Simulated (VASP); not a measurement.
Input of a VASP 6.6.1 run:

Contents of INCAR:

```
SYSTEM = ZnO
ALGO = Normal ; EDIFF = 1E-8
ENCUT = 520 ; GGA = PE
GGA_COMPAT = .False. ; ISIF = 2
ISMEAR = -1 ; LASPH = .True.
LCHARG = .False. ; LEFG = .True.
LREAL = .False. ; LWAVE = .False.
NBANDS = 26 ; NELM = 120
PREC = Accurate ; SIGMA = 0.01
```

File KPOINTS:

```
k-points
0
Gamma
  8 8 5
  0 0 0
```

Contents of POSCAR:

```
ZnO
1.0
    3.2493987239      0.0000000000      0.0000000000
   -1.6246993619      2.8140618419      0.0000000000
    0.0000000000      0.0000000000      5.2038000000
Zn O
2 2
Direct
    0.3333333333      0.6666666667      0.0000000000
    0.6666666667      0.3333333333      0.5000000000
    0.3333333333      0.6666666667      0.3821000000
    0.6666666667      0.3333333333      0.8821000000
```

Potentials or basis: VASP PAW PBE potentials, release 64 (Zn, O).

Run with:

```sh
$ cat potpaw_PBE.64/Zn/POTCAR potpaw_PBE.64/O/POTCAR > POTCAR
$ mpirun -np 1 vasp_std > vasp.out
```

(1) Estimate the band gap on the k mesh.

(2) What does it give for the largest force?

## Answers

(1) 0.79 eV.

(2) 0.033 eV/Å.

Caveat: semilocal functionals underestimate gaps, and a narrow one can read as zero; without QUAD_EFG the Cq values of the log hold for a quadrupole moment of 1 mb, not for the nuclei.

The VASP run behind this (4 atoms in its input) needed 28 s of wall time on one MPI rank of Intel Xeon 8481C. The host was shared with other jobs.
